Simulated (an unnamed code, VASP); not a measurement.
## Ga3I2 in VASP and in the unnamed code

The input INCAR:

```
SYSTEM = Ga3I2
PREC = Accurate
ENCUT = 600
EDIFF = 1E-7
ISMEAR = 0
SIGMA = 0.1
LREAL = .False.
LASPH = .True.
NELM = 100
ALGO = Normal
ISIF = 3
LWAVE = .False.
LCHARG = .False.
GGA = PE
IBRION = 2
NSW = 90
EDIFFG = -0.04
```

Contents of KPOINTS:

```
regular mesh
0
Gamma
  3 3 3
  0 0 0
```

File POSCAR:

```
Ga3I2
1.0
    3.5430369830      2.0455733559      6.4488593691
   -3.5430369830      2.0455733559      6.4488593691
    0.0000000000     -4.0911467119      6.4488593691
Ga I
6 4
Direct
    0.0562500000      0.4437500000      0.7500000000
    0.7500000000      0.0562500000      0.4437500000
    0.4437500000      0.7500000000      0.0562500000
    0.9437500000      0.5562500000      0.2500000000
    0.2500000000      0.9437500000      0.5562500000
    0.5562500000      0.2500000000      0.9437500000
    0.8521800000      0.8521800000      0.8521800000
    0.6478200000      0.6478200000      0.6478200000
    0.1478200000      0.1478200000      0.1478200000
    0.3521800000      0.3521800000      0.3521800000
```

Input for the unnamed code:

```yaml
crystal:
  lattice:
    - [3.543036983, 2.0455733559, 6.4488593691]
    - [-3.543036983, 2.0455733559, 6.4488593691]
    - [0.0, -4.0911467119, 6.4488593691]
  atoms:
    - { symbol: Ga, position: [0.05625, 0.44375, 0.75] }
    - { symbol: Ga, position: [0.75, 0.05625, 0.44375] }
    - { symbol: Ga, position: [0.44375, 0.75, 0.05625] }
    - { symbol: Ga, position: [0.94375, 0.55625, 0.25] }
    - { symbol: Ga, position: [0.25, 0.94375, 0.55625] }
    - { symbol: Ga, position: [0.55625, 0.25, 0.94375] }
    - { symbol: I, position: [0.85218, 0.85218, 0.85218] }
    - { symbol: I, position: [0.64782, 0.64782, 0.64782] }
    - { symbol: I, position: [0.14782, 0.14782, 0.14782] }
    - { symbol: I, position: [0.35218, 0.35218, 0.35218] }
basis:
  ecutwfc: 420
kpoints:
  mp_grid: { grid: [3, 3, 3] }
hamiltonian:
  xc: pbe
scf:
  occupations: { method: gaussian, width: 0.1 }
  lower_state_search: "off"
output:
  forces: true
  stress: true
  eigenvalues: true
relax:
  adjacent_minimum: "off"
  f_tol: 0.04
  max_steps: 70
  cell: { stress_tol: 0.4 }
```

Alike in both runs: task relaxation of cell and atoms; functional PBE; k mesh 3 × 3 × 3; occupations gaussian, width 0.1 eV; no spin polarisation.

```csv
,VASP,unnamed code
version,VASP 6.6.1,unnamed code
potentials or method,"VASP PAW PBE potentials, release 64 (Ga_d, I)","scalar-relativistic, plane waves, PAW"
plane-wave cutoff (eV),600,420
valence electrons in the cell,106,146
```

|  | VASP | unnamed code | unnamed code less VASP |
| --- | --- | --- | --- |
| gap on the k mesh at the Fermi level, each at its own relaxed structure (eV) | none | none | - |
| relaxed volume (Å³/atom) | 44.07 | 36.38 | -7.689 |
| relaxed length of the cell vector where the two differ most in proportion (Å) | 8.796 | 8.314 | -0.4816 |

A gap of «none» marks a metal or a gap that the smearing closes. One of these differences is far larger than is usual between the two programs; its cause wasn't traced. VASP's potentials hold 106 valence electrons a cell and the unnamed code's 146, so a difference there can come from the potentials and not from the codes.

Neither program's run includes spin-orbit coupling. Noted on VASP's run: the volume moved by over 15 %.

Time and hardware:

- unnamed code: 178 s of wall time on 1 thread of an Arm Neoverse V2, started by `dft run input.yaml --threads 1 --pin off --max-ram 2560MiB --backend cpu --events-out ev --progress --plain --runs-dir out`.

Each time is that of a single run on a host shared with other jobs, which can slow it. The unnamed code's time covers its whole relaxation, of 14 steps. The unnamed code was a development build.
